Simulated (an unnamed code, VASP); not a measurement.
# Two plane-wave programs on MoSe2

The input INCAR:

```
SYSTEM = MoSe2
PREC     = Accurate       ! precision mode
ENCUT    = 400            ! plane-wave cutoff, eV
EDIFF    = 1E-6           ! SCF threshold, eV
ISMEAR   = 0              ! smearing method
SIGMA    = 0.01           ! smearing width, eV
LREAL    = .FALSE.        ! projectors in reciprocal space
LASPH    = .TRUE.         ! aspherical terms in the spheres
NELM     = 120            ! most SCF steps
ALGO     = Normal         ! electronic algorithm
ISIF     = 2              ! what is computed and relaxed
LWAVE    = .FALSE.        ! write WAVECAR
LCHARG   = .FALSE.        ! write CHGCAR
LDIPOL   = .TRUE.       
IDIPOL   = 3            
DIPOL    = 0.5 0.5 0.316
NBANDS   = 35             ! bands
GGA_COMPAT= .FALSE.      
NELMDL   = -8
```

File KPOINTS:

```
regular mesh
0
G
  12 12 1
  0 0 0
```

File POSCAR:

```
MoSe2
1.0
    3.3043263688      0.0000000000      0.0000000000
   -1.6521631844      2.8616305778      0.0000000000
    0.0000000000      0.0000000000     44.2954452752
Mo Se
2 4
Direct
    0.3333333333      0.6666666667      0.2420160535
    0.6666666667      0.3333333333      0.3901031142
    0.6666666667      0.3333333333      0.2794492948
    0.6666666667      0.3333333333      0.2046204590
    0.3333333333      0.6666666667      0.4274987087
    0.3333333333      0.6666666667      0.3526698729
```

Input for the unnamed code:

```yaml
crystal:
  lattice:
    - [3.3043263688, 0.0, 0.0]
    - [-1.6521631844, 2.8616305778, 0.0]
    - [0.0, 0.0, 44.2954452752]
  atoms:
    - { symbol: Mo, position: [0.3333333333, 0.6666666667, 0.2420160535] }
    - { symbol: Se, position: [0.6666666667, 0.3333333333, 0.2794492948] }
    - { symbol: Se, position: [0.6666666667, 0.3333333333, 0.204620459] }
    - { symbol: Mo, position: [0.6666666667, 0.3333333333, 0.3901031142] }
    - { symbol: Se, position: [0.3333333333, 0.6666666667, 0.4274987087] }
    - { symbol: Se, position: [0.3333333333, 0.6666666667, 0.3526698729] }
  periodic: [true, true, false]
kpoints:
  mp_grid: { grid: [12, 12, 1] }
  band_path:
    path:
      - [0.0, 0.0, 0.0]
      - [0.5, 0.0, 0.0]
      - [0.3333333333, 0.3333333333, 0.0]
      - [0.182292, 0.182292, 0.0]
    npoints: 1
hamiltonian:
  xc: lda
scf:
  occupations: { method: fixed }
  n_extra_bands: 5
output:
  forces: true
  stress: true
  eigenvalues: true
  write_density: true
  write_potential: true
  elf: true
  volumetric_format: npy
```

Alike in both runs: task single point; functional LDA; k mesh 12 × 12 × 1; no spin polarisation.

|  | VASP | unnamed code |
| --- | --- | --- |
| version | VASP 6.6.1 | unnamed code |
| potentials or method | VASP PAW LDA potentials, release 64 (Mo_sv, Se) | plane waves, PAW |
| plane-wave cutoff (eV) | 400 | 420 |
| occupations | gaussian, width 0.01 eV | fixed |
| valence electrons in the cell | 52 | 92 |

VASP gave:

* gap on the k mesh at the Fermi level (eV): 1.20
* rms of the force components (eV/Å): 0.126

Question: What did the unnamed code give for the same quantities?

Answer: gap on the k mesh at the Fermi level (eV): 1.20; rms of the force components (eV/Å): 0.159.

LDA's correlation is that of Perdew and Zunger in VASP and of Perdew and Wang (1992) in the unnamed code. VASP's potentials hold 52 valence electrons a cell and the unnamed code's 92, so a difference there can come from the potentials and not from the codes. The unnamed code's warnings: xc potential rough in thin density.

How long it took:

|  | unnamed code | VASP |
| --- | --- | --- |
| wall time | 5 s | not given |
| run on | 4 threads | 1 core |
| processor | Intel Xeon 6975P-C (Granite Rapids) | virtual AMD Turin |
| launch command | `dft run input.yaml --threads 4 --pin off --max-ram 5529MiB --backend cpu --events-out ev --progress --plain --runs-dir out` | `mpirun -np 1 vasp_std > vasp.out` |

Each run was timed once on a host shared with other jobs, which can slow it. A time includes anything else that the run computed. The unnamed code was a development build. These times show the scale of the cost.
